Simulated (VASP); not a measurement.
# Si2SnGe (R3m) in VASP: electric field gradients with PBE

Aim: the electric field gradients of Si2SnGe with PBE.

All numbers are computed with VASP 6.6.1; they aren't measurements. Logs are shortened: lines on timing, memory, paths and dates and some standing lists are left out, and cuts for length are marked.

## Step 1: The cell of the first run

The structure is trigonal, space group R3m (No. 160). The conventional cell has a = 4.130 Å, b = 4.130 Å, c = 20.288 Å, α = 90.00°, β = 90.00°, γ = 120.00°. Within 3.2 Å of Si (site symmetry 3m) lie 1 Ge at 2.43 Å and 3 Sn at 2.57 Å. Si (site symmetry 3m) has 3 Ge at 2.50 Å and 1 Sn at 2.63 Å within 3.3 Å. Within 3.4 Å of Sn (site symmetry 3m) lie 4 Si at 2.57 to 2.63 Å. Ge (site symmetry 3m) has 4 Si at 2.43 to 2.50 Å within 3.2 Å.

## Step 2: Electric field gradients, PBE

The input, INCAR:

```
ALGO = Normal
EDIFF = 1E-8
ENCUT = 410
GGA = PE
GGA_COMPAT = False
ISIF = 2
ISMEAR = -1
LASPH = True
LCHARG = False
LEFG = True
LREAL = False
LWAVE = False
NBANDS = 26
NELM = 120
PREC = Accurate
SIGMA = 0.15
```

The input, KPOINTS:

```
k-points
0
Gamma
  12 12 12
```

The input, POSCAR:

```
Si2SnGe
1.0
    2.0648443741      1.1921384552      6.7625369372
   -2.0648443741      1.1921384552      6.7625369372
    0.0000000000     -2.3842769105      6.7625369372
Si Sn Ge
2 1 1
Direct
    0.0051991860      0.0051991860      0.0051991860
    0.4952971914      0.4952971914      0.4952971914
    0.6246938723      0.6246938723      0.6246938723
    0.1248097503      0.1248097503      0.1248097503
```

Potentials or basis: VASP PAW PBE potentials, release 64 (Si, Sn_d, Ge_d).

Started as:

```bash
$ cat potpaw_PBE.64/Si/POTCAR potpaw_PBE.64/Sn_d/POTCAR potpaw_PBE.64/Ge_d/POTCAR > POTCAR
$ mpirun -np 1 vasp_std > vasp.out
```

OUTCAR:

```text
EDIFF = 1E-8
   ENCUT = 410
   GGA = PE
   ISIF = 2
   ISMEAR = -1
   LASPH = True
   LREAL = False
   NELM = 120
   PREC = Accurate

 ion  position               nearest neighbor table
   1  0.005  0.005  0.005-   4 2.43   3 2.57   3 2.57   3 2.57
   2  0.495  0.495  0.495-   4 2.50   4 2.50   4 2.50   3 2.63
   3  0.625  0.625  0.625-   1 2.57   1 2.57   1 2.57   2 2.63
   4  0.125  0.125  0.125-   1 2.43   2 2.50   2 2.50   2 2.50

  LATTYP: Found a trigonal (rhomboedric) cell.
 ALAT       =     7.1705426721
 COS(alpha) =     0.8341556823

  Lattice vectors:

 A1 = (   2.0648443741,   1.1921384552,   6.7625369372)
 A2 = (  -2.0648443741,   1.1921384552,   6.7625369372)
 A3 = (   0.0000000000,  -2.3842769105,   6.7625369372)

Analysis of symmetry for initial positions (statically):
=====================================================================
 Subroutine PRICEL returns:
 Original cell was already a primitive cell.

 Routine SETGRP: Setting up the symmetry group for a
 trigonal (rhombohedral) supercell.

 Subroutine GETGRP returns: Found  6 space group operations
 (whereof  6 operations were pure point group operations)
 out of a pool of 12 trial point group operations.

The static configuration has the point symmetry C_3v.

Analysis of symmetry for dynamics (positions and initial velocities):
=====================================================================
 Subroutine PRICEL returns:
 Original cell was already a primitive cell.

 Routine SETGRP: Setting up the symmetry group for a
 trigonal (rhombohedral) supercell.

 Subroutine GETGRP returns: Found  6 space group operations
 (whereof  6 operations were pure point group operations)
 out of a pool of 12 trial point group operations.

The dynamic configuration has the point symmetry C_3v.

 Subroutine INISYM returns: Found  6 space group operations
 (whereof  6 operations are pure point group operations),
 and found     1 'primitive' translations

----------------------------------------------------------------------------------------

                                     Primitive cell

  volume of cell :      99.8792

  direct lattice vectors                    reciprocal lattice vectors
     2.064844374  1.192138455  6.762536937     0.242149000  0.139804790  0.049291166
    -2.064844374  1.192138455  6.762536937    -0.242149000  0.139804790  0.049291166
     0.000000000 -2.384276911  6.762536937     0.000000000 -0.279609580  0.049291166

  length of vectors
     7.170542672  7.170542672  7.170542672     0.283921004  0.283921004  0.283921004

  position of ions in fractional coordinates (direct lattice)
     0.005199186  0.005199186  0.005199186
     0.495297191  0.495297191  0.495297191
     0.624693872  0.624693872  0.624693872
     0.124809750  0.124809750  0.124809750

  ion indices of the primitive-cell ions
   primitive index   ion index
                 1           1
                 2           2
                 3           3
                 4           4

----------------------------------------------------------------------------------------

 KPOINTS: k-points

Automatic generation of k-mesh.
 Grid dimensions read from file:
 generate k-points for:   12   12   12

 Generating k-lattice:

  Cartesian coordinates                     Fractional coordinates (reciprocal lattice)
     0.020179083  0.011650399  0.004107597     0.083333333  0.000000000 -0.000000000
    -0.020179083  0.011650399  0.004107597     0.000000000  0.083333333 -0.000000000
     0.000000000 -0.023300798  0.004107597    -0.000000000 -0.000000000  0.083333333

  Length of vectors
     0.023660084  0.023660084  0.023660084

  Shift w.r.t. Gamma in fractional coordinates (k-lattice)
     0.000000000  0.000000000  0.000000000

 Subroutine IBZKPT returns following result:
 ===========================================

 Found    189 irreducible k-points:

 Following reciprocal coordinates:
            Coordinates               Weight
  0.000000  0.000000  0.000000      1.000000
  0.083333  0.000000  0.000000      6.000000
  0.166667  0.000000 -0.000000      6.000000
  0.250000  0.000000  0.000000      6.000000
  0.333333  0.000000 -0.000000      6.000000
  0.416667 -0.000000  0.000000      6.000000
[... 16 lines left out ...]
  0.500000  0.166667  0.000000     12.000000
 -0.416667  0.166667  0.000000     12.000000
 [... further k-points ...]
   k-points           NKPTS =    189   k-points in BZ     NKDIM =    189   number of bands    NBANDS=     26
   number of dos      NEDOS =    301   number of ions     NIONS =      4
   total plane-waves  NPLWV = 110592
   dimension x,y,z NGX =    48 NGY =   48 NGZ =   48
   dimension x,y,z NGXF=    96 NGYF=   96 NGZF=   96
   ions per type =               2   1   1
   NGX,Y,Z   is equivalent  to a cutoff of  11.13, 11.13, 11.13 a.u.
   NGXF,Y,Z  is equivalent  to a cutoff of  22.26, 22.26, 22.26 a.u.
 SYSTEM =  unknown system
   PREC   = accura    normal or accurate (medium, high low for compatibility)
   ISTART =      0    job   : 0-new  1-cont  2-samecut
   ICHARG =      2    charge: 1-file 2-atom 10-const
   ISPIN  =      1    spin polarized calculation?
   LNONCOLLINEAR =      F non collinear calculations
   LSORBIT =      F    spin-orbit coupling
   LASPH  =      T    aspherical Exc in radial PAW
   ENCUT  =  410.0 eV  30.13 Ry    5.49 a.u.  11.84 11.84 11.84*2*pi/ulx,y,z
   NELM   =    120;   NELMIN=  2; NELMDL= -5     # of ELM steps
   EDIFF  = 0.1E-07   stopping-criterion for ELM
   LREAL  =      F    real-space projection
   EDIFFG = 0.1E-06   stopping-criterion for IOM
   NSW    =      0    number of steps for IOM
   IBRION =     -1    ionic relax: 0-MD 1-quasi-New 2-CG
   NFREE  =      0    steps in history (QN), initial steepest desc. (CG)
   ISIF   =      2    stress and relaxation
   ISYM   =      2    0-nonsym 1-usesym 2-fastsym
   POTIM  = 0.5000    time-step for ionic-motion
   TEBEG  =    0.0;   TEEND  =   0.0 temperature during run
   PSTRESS=    0.0 pullay stress
   NELECT =      36.0000    total number of electrons
   NUPDOWN=      -1.0000    fix difference up-down
   EMIN   =  10.00;   EMAX   =-10.00  energy-range for DOS
   EFERMI =   0.00;   METHOD = LEGACY
   ISMEAR =    -1;   SIGMA  =   0.15  broadening in eV -4-tet -1-fermi 0-gaus
   EFERMI_NEDOS =   21; number of points for ismear=-14 and -15
   IALGO  =     38    algorithm
   IMIX   =      4    mixing-type and parameters
     AMIX     =   0.40;   BMIX     =  1.00
     AMIX_MAG =   1.60;   BMIX_MAG =  1.00
  volume/ion in A,a.u.               =      24.97       168.50
  Fermi-wavevector in a.u.,A,eV,Ry     =   1.165066  2.201656 18.468273  1.357380
  Thomas-Fermi vector in A             =   2.301597
   LORBIT       =      0    0 simple, 1 ext, 2 COOP (PROOUT), +10 PAW based schemes
   GGA     = PE    functional components
   LHFCALC =     F    Hartree Fock is set to
   AEXX    =    0.0000 exact exchange contribution
   IVDW    =     0    specifies the selected vdW correction
   LEPSILON=     F    determine dielectric tensor
   LRPA    =     F    only Hartree local field effects (RPA)
 non-spin polarized calculation
  energy-cutoff  :      410.00
  volume of cell :       99.88
 maximum number of plane-waves:      1906
   NGX = 23   NGY = 23   NGZ = 23

 number of electron      36.0000008 magnetization

 Free energy of the ion-electron system (eV)
  ---------------------------------------------------
  ext. energy  EPLUGINS =         0.00000000
  ---------------------------------------------------
  free energy    TOTEN  =       -18.69981369 eV

  energy without entropy =      -18.68150813  energy(sigma->0) =      -18.69066091

 E-fermi :   5.4930     XC(G=0):  -9.2486

 val. band max:        5.4551977613   @ k =   0.0000   0.0000   0.0000
 cond. band min:       5.5013170771   @ k =   0.1667   0.1667   0.1667
 fundamental gap:      0.0461193158
 Fermi energy:         5.4930164413

 k-point     1 :       0.0000    0.0000    0.0000
  band No.  band energies     occupation
      1     -19.2674      2.00000
      2     -19.2661      2.00000
      3     -19.2661      2.00000
      4     -19.2459      2.00000
      5     -19.2459      2.00000
      6     -15.8945      2.00000
[... 18 lines left out ...]
     25       8.7530      0.00000
     26      11.6880      0.00000

 k-point     2 :       0.0833    0.0000    0.0000
  band No.  band energies     occupation
      1     -19.2673      2.00000
      2     -19.2660      2.00000
      3     -19.2658      2.00000
      4     -19.2459      2.00000
      5     -19.2458      2.00000
      6     -15.8959      2.00000
[... 18 lines left out ...]
     25       9.0000      0.00000
     26      12.0201      0.00000

 k-point     3 :       0.1667    0.0000   -0.0000
  band No.  band energies     occupation
      1     -19.2673      2.00000
      2     -19.2657      2.00000
      3     -19.2650      2.00000
      4     -19.2461      2.00000
      5     -19.2457      2.00000
      6     -15.8986      2.00000
[... 18 lines left out ...]
     25       9.6450      0.00000
     26      11.9524      0.00000

 k-point     4 :       0.2500    0.0000    0.0000
  band No.  band energies     occupation
      1     -19.2677      2.00000
      2     -19.2650      2.00000
      3     -19.2640      2.00000
      4     -19.2465      2.00000
      5     -19.2455      2.00000
      6     -15.9018      2.00000
[... 18 lines left out ...]
     25      10.4852      0.00000
     26      11.4929      0.00000
[... 496 lines left out ...]
      1     -19.2672      2.00000
      2     -19.2648      2.00000
      3     -19.2626      2.00000
      4     -19.2467      2.00000
      5     -19.2456      2.00000
      6     -15.9021      2.00000
[... 18 lines left out ...]
     25      10.6700      0.00000
     26      11.6960      0.00000

 k-point    23 :       0.5000    0.1667    0.0000
  band No.  band energies     occupation
      1     -19.2673      2.00000
      2     -19.2640      2.00000
      3     -19.2624      2.00000
      4     -19.2469      2.00000
      5     -19.2456      2.00000
      6     -15.9032      2.00000
[... 18 lines left out ...]
     25      11.0495      0.00000
     26      11.9448      0.00000

 k-point    24 :      -0.4167    0.1667    0.0000
  band No.  band energies     occupation
      1     -19.2673      2.00000
      2     -19.2636      2.00000
      3     -19.2624      2.00000
      4     -19.2469      2.00000
      5     -19.2456      2.00000
      6     -15.9037      2.00000
[... 18 lines left out ...]
     25      11.4170      0.00000
     26      12.2905      0.00000

 [... further k-points ...]
[... 5 lines left out ...]
  --------------------------------------------------------------------------------------
  -------------------------------------------------------------------------------------
  Total       -0.0964933     -0.0964933     -0.0989382      0.0000000      0.0000000      0.0000000
  in kB       -1.5478644     -1.5478644     -1.5870838      0.0000000      0.0000000      0.0000000
  external PRESSURE =      -1.5609375 kB  Pullay stress =       0.0000000 kB

 VOLUME and BASIS-vectors are now :
 -----------------------------------------------------------------------------
  energy-cutoff  :      410.00
  volume of cell :       99.88
      direct lattice vectors                 reciprocal lattice vectors
     2.064844374  1.192138455  6.762536937     0.242149000  0.139804790  0.049291166
    -2.064844374  1.192138455  6.762536937    -0.242149000  0.139804790  0.049291166
     0.000000000 -2.384276911  6.762536937     0.000000000 -0.279609580  0.049291166

 POSITION                                       TOTAL-FORCE (eV/Angst)
 -----------------------------------------------------------------------------------
      0.00000     -0.00000      0.10548         0.000000      0.000000     -0.003655
      0.00000     -0.00000     10.04840         0.000000     -0.000000      0.002145
      0.00000     -0.00000     12.67355         0.000000     -0.000000      0.004021
      0.00000     -0.00000      2.53209         0.000000      0.000000     -0.002511
 -----------------------------------------------------------------------------------
    total drift:                               -0.000000     -0.000000      0.000267

  FREE ENERGIE OF THE ION-ELECTRON SYSTEM (eV)
  ---------------------------------------------------
  free  energy   TOTEN  =       -18.6998136872 eV

  energy  without entropy=      -18.6815081277  energy(sigma->0) =      -18.69066091

 Electric field gradients (V/A^2)
---------------------------------------------------------------------
 ion       V_xx      V_yy      V_zz      V_xy      V_xz      V_yz
---------------------------------------------------------------------
   1      -2.497    -2.497     4.994    -0.000    -0.000     0.000
   2       2.799     2.799    -5.597    -0.000    -0.000     0.000
   3     -10.817   -10.817    21.634     0.000    -0.000     0.000
   4      10.953    10.953   -21.907    -0.000     0.000     0.000
---------------------------------------------------------------------

 Electric field gradients after diagonalization (V/A^2)
 (convention: |V_zz| > |V_xx| > |V_yy|)
----------------------------------------------------------------------
 ion       V_xx      V_yy      V_zz     asymmetry (V_yy - V_xx)/ V_zz
----------------------------------------------------------------------
   1      -2.497    -2.497     4.994       0.000
   2       2.799     2.799    -5.597       0.000
   3     -10.817   -10.817    21.634       0.000
   4      10.953    10.953   -21.907       0.000
----------------------------------------------------------------------

           NMR quadrupolar parameters

 Cq : quadrupolar parameter    Cq=e*Q*V_zz/h
 eta: asymmetry parameters     (V_yy - V_xx)/ V_zz
 Q  : nuclear electric quadrupole moment in mb (millibarn)
----------------------------------------------------------------------
 ion       Cq(MHz)       eta       Q (mb)
----------------------------------------------------------------------
   1       0.012       0.000       1.000
   2      -0.014       0.000       1.000
   3       0.052       0.000       1.000
   4      -0.053       0.000       1.000
----------------------------------------------------------------------
```

Wall time 22 min (1 thread of Oxide Virtual Turin-like, shared host); peak memory 0.53 GiB.

Results:

```
Free energy                             : -18.6998 eV
Pressure                                : -0.2 GPa
Largest force                           : 0.004 eV/Å
Band gap on the k mesh                  : zero (bands 18 and 19 overlap by 0.02 eV)
Largest electric field gradient by atom : Si +5.0, -5.6; Sn +21.6; Ge -21.9 V/Å²
```

Forces on the atoms (eV/Å):
```
Si   0.000  0.000 -0.004
Si   0.000  0.000  0.002
Sn   0.000  0.000  0.004
Ge   0.000  0.000 -0.003
```

Levels at points of the mesh, in eV from the Fermi level:
```csv
k point,band 16,band 17,band 18,band 19,band 20,band 21
"(0.00, 0.00, 0.00)",-0.34,-0.21,-0.04,-0.04,1.15,2.14
"(0.50, 0.00, 0.00)",-3.46,-2.62,-2.00,0.87,1.65,3.71
"(0.50, 0.50, 0.00)",-2.96,-1.44,-1.34,0.18,0.61,0.78
"(0.50, 0.50, 0.50)",-1.36,-0.56,-0.56,0.10,1.52,2.88
```

Electric field gradients, principal values (V/Å²):
```csv
atom,least,middle,greatest (by size)
1 Si,-2.497,-2.497,4.994
2 Si,2.799,2.799,-5.597
3 Sn,-10.817,-10.817,21.634
4 Ge,10.953,10.953,-21.907
```

Caveat: semilocal functionals underestimate gaps, and a narrow one can read as zero; without QUAD_EFG the Cq values of the log hold for a quadrupole moment of 1 mb, not for the nuclei; spin-orbit coupling is left out, which moves the levels of the heavy elements.

The gap in the log of VASP goes by the Fermi energy; the results here count the filled bands.